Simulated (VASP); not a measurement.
# TaMo2C3 (P4mm) in VASP: notebook, part 2 of 2

VASP 6.6.1.

### Step 5. Relaxation of cell and atoms, PBE

This run uses another cell than the first one, of 17.69 Å³/atom.

INCAR

```
SYSTEM = TaMo2C3
  ALGO = Normal
  EDIFF = 1E-6
  EDIFFG = -0.04
  ENCUT = 600
  GGA = PE
  IBRION = 2
  ISIF = 3
  ISMEAR = 0
  LASPH = .True.
  LCHARG = .False.
  LREAL = .False.
  LWAVE = .False.
  NELM = 60
  NSW = 90
  PREC = Accurate
  SIGMA = 0.1
```

KPOINTS

```
k-points
0
Gamma
  4 4 4
  0 0 0
```

POSCAR

```
TaMo2C3
1.0
    4.2940474400      0.0000000000      0.0000000000
    0.0000000000      4.2940474400      0.0000000000
    0.0000000000      0.0000000000      5.7564940100
Ta Mo C
1 2 3
Direct
    0.5000000000      0.5000000000      0.5699483100
    0.0000000000      0.0000000000      0.5906674900
    0.5000000000      0.5000000000      0.0608994100
    0.0000000000      0.0000000000      0.3181171000
    0.0000000000      0.5000000000      0.6972956300
    0.5000000000      0.0000000000      0.6972956300
```

Started as:

```sh
$ cat potpaw_PBE.64/Ta_pv/POTCAR potpaw_PBE.64/Mo_sv/POTCAR potpaw_PBE.64/C/POTCAR > POTCAR
$ mpirun -np 1 vasp_std > vasp.out
```

It took 38 min on 1 thread of AMD EPYC 7R43 (Zen 3), shared host; peak memory 0.26 GiB.

Results (log left out):

```yaml
Free_energy: -55.5350 eV
Relaxed_volume: 12.81 Å³/atom
Relaxed_cell: a = 3.785 Å, b = 3.785 Å, c = 5.364 Å, α = 90.00°, β = 90.00°, γ = 90.00°
Space_group_after_relaxing_to_0.1_Å: P4mm (No. 99)
Energy_gained_by_relaxing: 952.4 meV/atom
Ionic_steps: 32
Pressure_after_relaxing: 0.3 GPa
Largest_force_after_relaxing: 0.022 eV/Å
Band_gap_on_the_k_mesh: zero (an odd number of electrons rules out a gap without spin polarisation)
```

Forces on the atoms (eV/Å):
```
Ta   0.000  0.000  0.015
Mo   0.000  0.000 -0.015
Mo   0.000  0.000  0.022
C    0.000  0.000 -0.001
C    0.000  0.000 -0.010
C    0.000  0.000 -0.010
```

Stress tensor (GPa, compression positive):
```
0.37 0.00 0.00
0.00 0.37 0.00
0.00 0.00 0.28
```

The path:
| step | energy change (eV) | largest force (eV/Å) | pressure (GPa) | volume (Å³) |
| --- | --- | --- | --- | --- |
| 1 | 0.0000 | 13.6255 | -9.29 | 106.14 |
| 2 | -0.8972 | 3.9861 | 5.81 | 90.39 |
| 3 | -0.8981 | 4.0177 | 6.24 | 90.31 |
| 4 | -2.8674 | 3.4280 | -22.05 | 95.27 |
| 5 | -2.9987 | 3.3675 | -25.19 | 96.19 |
| 6 | -4.0752 | 1.6019 | -21.29 | 91.69 |
| 7 | -4.2378 | 0.9175 | -16.47 | 89.45 |
| 8 | -4.2413 | 0.8088 | -17.48 | 89.82 |
| 9 | -4.7871 | 0.7453 | -11.96 | 85.92 |
| 10 | -5.1522 | 1.5095 | -1.72 | 80.99 |
| 11 | -5.1664 | 1.9299 | 1.72 | 79.71 |
| 12 | -5.2728 | 1.5669 | 1.52 | 79.51 |
| 13 | -5.4624 | 1.0354 | 1.24 | 78.86 |
| 14 | -5.4794 | 0.7522 | 1.30 | 78.56 |
| 15 | -5.5129 | 0.5884 | -0.62 | 79.11 |
| 16 | -5.5187 | 0.6529 | -1.72 | 79.46 |
| 17 | -5.5444 | 0.3975 | -0.95 | 78.88 |
| 18 | -5.5631 | 0.7703 | 0.78 | 77.85 |
| 19 | -5.5870 | 0.5451 | 0.21 | 77.71 |
| 20 | -5.6414 | 0.7881 | -1.20 | 77.29 |
| 21 | -5.5868 | 1.4047 | -1.70 | 76.43 |
| 22 | -5.6494 | 0.8543 | -1.67 | 77.03 |
| 23 | -5.6617 | 0.8251 | -0.96 | 76.72 |
| 24 | -5.6703 | 0.7234 | 0.49 | 76.18 |
| 25 | -5.6816 | 0.6225 | 0.37 | 76.29 |
| 26 | -5.7050 | 0.2939 | 0.09 | 76.62 |
| 27 | -5.7010 | 0.7303 | -0.12 | 77.27 |
| 28 | -5.7119 | 0.2785 | -0.05 | 76.90 |
| 29 | -5.7135 | 0.1026 | -0.05 | 76.91 |
| 30 | -5.7137 | 0.0810 | -0.05 | 76.91 |
| 31 | -5.7139 | 0.0520 | 0.09 | 76.89 |
| 32 | -5.7141 | 0.0220 | 0.34 | 76.86 |

Final structure:
```
CELL_PARAMETERS angstrom
3.78545 0.00000 0.00000
0.00000 3.78545 0.00000
0.00000 0.00000 5.36370
ATOMIC_POSITIONS crystal
Ta 0.50000 0.50000 0.49066
Mo 0.00000 0.00000 0.83327
Mo 0.50000 0.50000 0.99081
C 0.00000 0.00000 0.19715
C 0.00000 0.50000 0.71117
C 0.50000 0.00000 0.71117
```

Levels at points of the mesh, in eV from the Fermi level:
```
           k point  band 23  band 24  band 25  band 26  band 27  band 28
(0.00, 0.00, 0.00)    -1.85    -1.25    -1.25    -0.10     1.04     1.91
(0.50, 0.00, 0.00)    -2.05    -1.82     0.07     0.34     0.87     0.89
(0.50, 0.50, 0.00)    -2.25    -2.03    -1.06     0.67     0.67     0.85
(0.00, 0.00, 0.50)    -1.27    -1.27    -0.48     0.04     0.52     0.69
(0.50, 0.00, 0.50)    -1.85    -1.28    -0.34     0.26     0.54     1.01
(0.50, 0.50, 0.50)    -1.94    -1.02    -0.31    -0.28     0.60     1.03
```

Caveat: the k points lie up to 0.41 Å⁻¹ apart in the final cell, too coarse for converged energies and pressures of a metal; the volume moved by over 15 % at a fixed basis, so the end points are rough; spin-orbit coupling is left out, which moves the levels of the heavy elements; an odd number of electrons without spin polarisation forces a metal; a magnetic or distorted state may lie lower.

### Step 6. Single point, PBE

This run uses another cell than the first one, of 12.44 Å³/atom.

INCAR

```
PREC = Accurate
ENCUT = 520
EDIFF = 1E-6
ISMEAR = 0
SIGMA = 0.1
LREAL = False
LASPH = True
NELM = 60
ALGO = Normal
ISIF = 2
LWAVE = False
LCHARG = True
GGA = PE
LELF = True
LVHAR = True
NBANDS = 34
```

KPOINTS

```
regular mesh
0
Gamma
  12 12 6
```

POSCAR

```
TaMo2C3
1.0
    3.0026198322      0.0000000000      0.0000000000
    0.0000000000      3.0026198322      0.0000000000
    0.0000000000      0.0000000000      8.2783787025
Ta Mo C
1 2 3
Direct
    0.5000000000      0.5000000000      0.3535352353
    0.0000000000      0.0000000000      0.6239385465
    0.5000000000      0.5000000000      0.9901290643
    0.0000000000      0.0000000000      0.3508978343
    0.0000000000      0.5000000000      0.8078614448
    0.5000000000      0.0000000000      0.8078614448
```

Potentials or basis: VASP PAW PBE potentials, release 64 (Ta_pv, Mo_sv, C).

Started as:

```sh
$ cat potpaw_PBE.64/Ta_pv/POTCAR potpaw_PBE.64/Mo_sv/POTCAR potpaw_PBE.64/C/POTCAR > POTCAR
$ mpirun -np 1 vasp_std > vasp.out
```

It took 8.4 min on 1 thread of AMD EPYC 7R43 (Zen 3), shared host; peak memory 0.33 GiB.

Results (log left out):

```
Free energy            : -56.7440 eV
Pressure               : 0.4 GPa
Largest force          : 0.021 eV/Å
Band gap on the k mesh : zero (an odd number of electrons rules out a gap without spin polarisation)
```

Forces on the atoms (eV/Å):
```
Ta   0.000  0.000 -0.004
Mo   0.000  0.000 -0.008
Mo   0.000  0.000  0.021
C    0.000  0.000 -0.014
C    0.000  0.000  0.003
C    0.000  0.000  0.003
```

Stress tensor (GPa, compression positive):
```
0.47 0.00 0.00
0.00 0.47 0.00
0.00 0.00 0.25
```

Levels at points of the mesh, in eV from the Fermi level:
| k point | band 23 | band 24 | band 25 | band 26 | band 27 | band 28 | band 29 | band 30 |
| --- | --- | --- | --- | --- | --- | --- | --- | --- |
| (0.00, 0.00, 0.00) | -0.47 | -0.47 | 0.19 | 0.67 | 0.67 | 1.42 | 1.71 | 1.91 |
| (0.50, 0.00, 0.00) | -1.76 | -0.48 | 0.25 | 0.29 | 0.50 | 0.76 | 2.85 | 3.11 |
| (0.50, 0.50, 0.00) | -1.10 | -1.10 | -0.44 | 0.46 | 1.91 | 1.91 | 2.47 | 2.58 |
| (0.00, 0.00, 0.50) | -0.48 | -0.48 | 0.00 | 1.03 | 1.03 | 1.30 | 1.73 | 1.89 |
| (0.50, 0.00, 0.50) | -1.55 | -1.46 | 0.15 | 0.46 | 0.52 | 1.05 | 2.85 | 3.24 |
| (0.50, 0.50, 0.50) | -1.39 | -1.39 | -1.30 | 1.47 | 2.33 | 2.33 | 2.47 | 2.58 |

Caveat: spin-orbit coupling is left out, which moves the levels of the heavy elements; an odd number of electrons without spin polarisation forces a metal; a magnetic or distorted state may lie lower.

### Step 7. Relaxation of cell and atoms, PBE

INCAR

```
  ALGO = Normal
  EDIFF = 1E-6
  EDIFFG = -0.04
  ENCUT = 600
  GGA = PE
  IBRION = 2
  ISIF = 3
  ISMEAR = 0
  LASPH = T
  LCHARG = F
  LREAL = F
  LWAVE = F
  NELM = 80
  NSW = 90
  PREC = Accurate
  SIGMA = 0.1
```

KPOINTS

```
k-points
0
Gamma
  6 6 4
```

POSCAR

```
TaMo2C3
1.0
    3.4645582226      0.0000000000      0.0000000000
    0.0000000000      3.4645582226      0.0000000000
    0.0000000000      0.0000000000      6.8599720899
Ta Mo C
1 2 3
Direct
    0.5000000000      0.5000000000      0.3371623262
    0.0000000000      0.0000000000      0.6603464865
    0.5000000000      0.5000000000      0.9560957739
    0.0000000000      0.0000000000      0.3613380397
    0.0000000000      0.5000000000      0.8096404718
    0.5000000000      0.0000000000      0.8096404718
```

Started as:

```sh
$ cat potpaw_PBE.64/Ta_pv/POTCAR potpaw_PBE.64/Mo_sv/POTCAR potpaw_PBE.64/C/POTCAR > POTCAR
$ mpirun -np 1 vasp_std > vasp.out
```

Run time: 34 min. Hardware: 1 thread of AMD EPYC 7R43 (Zen 3), shared host; peak memory 0.22 GiB.

Results (log left out):

| Item | Value |
| --- | --- |
| Free energy | -56.7308 eV |
| Relaxed volume | 12.50 Å³/atom |
| Relaxed cell | a = 3.036 Å, b = 3.036 Å, c = 8.135 Å, α = 90.00°, β = 90.00°, γ = 90.00° |
| Space group after relaxing (to 0.1 Å) | P4mm (No. 99) |
| Energy gained by relaxing | 174.3 meV/atom |
| Ionic steps | 33 |
| Pressure after relaxing | 0.0 GPa |
| Largest force after relaxing | 0.028 eV/Å |
| Band gap on the k mesh | zero (an odd number of electrons rules out a gap without spin polarisation) |

Forces on the atoms (eV/Å):
```
Ta   0.000  0.000  0.002
Mo   0.000  0.000  0.012
Mo   0.000  0.000  0.006
C    0.000  0.000 -0.028
C    0.000  0.000  0.003
C    0.000  0.000  0.003
```

Stress tensor (GPa, compression positive):
```
-0.04  0.00  0.00
 0.00 -0.04  0.00
 0.00  0.00  0.12
```

The path:
| step | energy change (eV) | largest force (eV/Å) | pressure (GPa) | volume (Å³) |
| --- | --- | --- | --- | --- |
| 1 | 0.0000 | 0.8315 | 0.21 | 82.34 |
| 2 | -0.0433 | 0.2782 | -2.32 | 82.55 |
| 3 | -0.0435 | 0.3553 | -2.49 | 82.57 |
| 4 | -0.0771 | 0.4858 | -1.29 | 81.76 |
| 5 | -0.1597 | 0.6759 | 2.62 | 79.31 |
| 6 | -0.4281 | 1.7146 | 11.63 | 74.24 |
| 7 | 0.4663 | 2.6138 | 50.42 | 63.61 |
| 8 | -0.5631 | 1.5090 | 17.15 | 71.69 |
| 9 | -0.5288 | 1.6229 | 23.87 | 69.42 |
| 10 | -0.5589 | 1.4797 | 21.38 | 70.20 |
| 11 | -0.5634 | 1.4864 | 21.50 | 70.14 |
| 12 | -0.5748 | 1.4876 | 21.79 | 69.95 |
| 13 | -0.5881 | 1.4573 | 22.46 | 69.56 |
| 14 | -0.5745 | 1.4153 | 24.14 | 68.76 |
| 15 | -0.5895 | 1.4280 | 22.99 | 69.28 |
| 16 | -0.6056 | 1.3816 | 22.46 | 69.37 |
| 17 | -0.6516 | 1.2440 | 20.89 | 69.66 |
| 18 | -0.7341 | 0.9747 | 17.84 | 70.25 |
| 19 | -0.8620 | 0.6636 | 12.06 | 71.42 |
| 20 | -0.9798 | 0.6712 | 1.76 | 73.80 |
| 21 | -0.9828 | 0.6703 | 0.05 | 74.24 |
| 22 | -0.9828 | 0.6702 | -0.34 | 74.35 |
| 23 | -0.9870 | 0.6520 | -0.35 | 74.37 |
| 24 | -0.9982 | 0.6022 | -0.35 | 74.45 |
| 25 | -1.0150 | 0.5139 | -0.32 | 74.61 |
| 26 | -1.0291 | 0.4075 | -0.07 | 74.93 |
| 27 | -1.0293 | 0.3999 | -0.02 | 74.96 |
| 28 | -1.0348 | 0.3331 | -0.13 | 74.99 |
| 29 | -1.0443 | 0.1106 | -0.45 | 75.08 |
| 30 | -1.0449 | 0.1234 | -0.55 | 75.11 |
| 31 | -1.0451 | 0.0605 | 0.65 | 74.81 |
| 32 | -1.0454 | 0.0408 | 0.13 | 74.94 |
| 33 | -1.0456 | 0.0279 | 0.02 | 74.99 |

Final structure:
```xyz
6
Lattice="3.0361 0.0000 0.0000 0.0000 3.0361 0.0000 0.0000 0.0000 8.1346" Properties=species:S:1:pos:R:3 pbc="T T T"
Ta    1.5181    1.5181    2.8754
Mo    0.0000    0.0000    5.0917
Mo    1.5181    1.5181    8.0366
C     0.0000    0.0000    2.8343
C     0.0000    1.5181    6.5826
C     1.5181    0.0000    6.5826
```

Levels at points of the mesh, in eV from the Fermi level:
```tsv
k point	band 21	band 22	band 23	band 24	band 25	band 26	band 27	band 28	band 29	band 30
(0.00, 0.00, 0.00)	-2.29	-1.32	-0.60	-0.60	0.52	0.52	0.64	1.55	1.68	1.80
(0.50, 0.00, 0.00)	-2.84	-2.30	-1.65	-0.40	0.23	0.26	0.50	0.80	2.62	2.96
(0.50, 0.50, 0.00)	-2.32	-2.10	-1.21	-1.21	-0.22	0.38	1.93	1.93	2.13	2.28
(0.00, 0.00, 0.50)	-2.22	-1.40	-0.62	-0.62	0.47	0.92	0.92	1.57	1.78	1.89
(0.50, 0.00, 0.50)	-2.80	-1.84	-1.55	-1.30	0.07	0.45	0.56	1.08	2.63	3.48
(0.50, 0.50, 0.50)	-2.18	-1.64	-1.54	-1.54	-1.21	1.47	2.13	2.27	2.27	2.28
```

Caveat: a cell axis changed by over 15 % at a fixed basis, so the end point is rough; spin-orbit coupling is left out, which moves the levels of the heavy elements; an odd number of electrons without spin polarisation forces a metal; a magnetic or distorted state may lie lower.

### Step 8. The runs side by side

```csv
task,cell,k mesh,cutoff (eV),gap on the mesh (eV),pressure (GPa),relaxed volume (Å³/atom),largest force (eV/Å)
single point,"a = 3.465, b = 3.465, c = 6.860 Å, 6 atoms, atomic positions A",4 × 4 × 4,520,none,0.3,-,0.06
single point,"a = 4.294, b = 4.294, c = 5.756 Å, 6 atoms, atomic positions B",4 × 4 × 4,520,none,-9.2,-,13.63
single point,"a = 3.030, b = 3.030, c = 8.156 Å, 6 atoms, atomic positions C",6 × 6 × 4,520,none,0.4,-,0.05
relaxation of cell and atoms,"relaxed from a = 4.294, b = 4.294, c = 5.756 Å, 6 atoms, atomic positions B",4 × 4 × 4,600,none,0.3,12.81,0.02
single point,"a = 3.003, b = 3.003, c = 8.278 Å, 6 atoms, atomic positions D",12 × 12 × 6,520,none,0.4,-,0.02
relaxation of cell and atoms,"relaxed from a = 3.465, b = 3.465, c = 6.860 Å, 6 atoms, atomic positions A",6 × 6 × 4,600,none,0.0,12.50,0.03
```

Alike in all rows: level PBE; potentials or basis VASP PAW PBE potentials, release 64 (Ta_pv, Mo_sv, C); no spin polarisation; smearing gaussian 0.1 eV.

Caveats: some runs use coarse meshes; spin-orbit coupling is left out, which moves the levels of the heavy elements; an odd number of electrons without spin polarisation forces a metal; a magnetic or distorted state may lie lower; atoms lie so close that the PAW spheres overlap strongly, which falsifies energies and pressures (at least some runs); the volume moved by over 15 % at a fixed basis, so the end points are rough (at least some runs); a cell axis changed by over 15 % at a fixed basis, so the end point is rough (at least some runs).

Absolute energies hang on the potentials; compare differences alone.
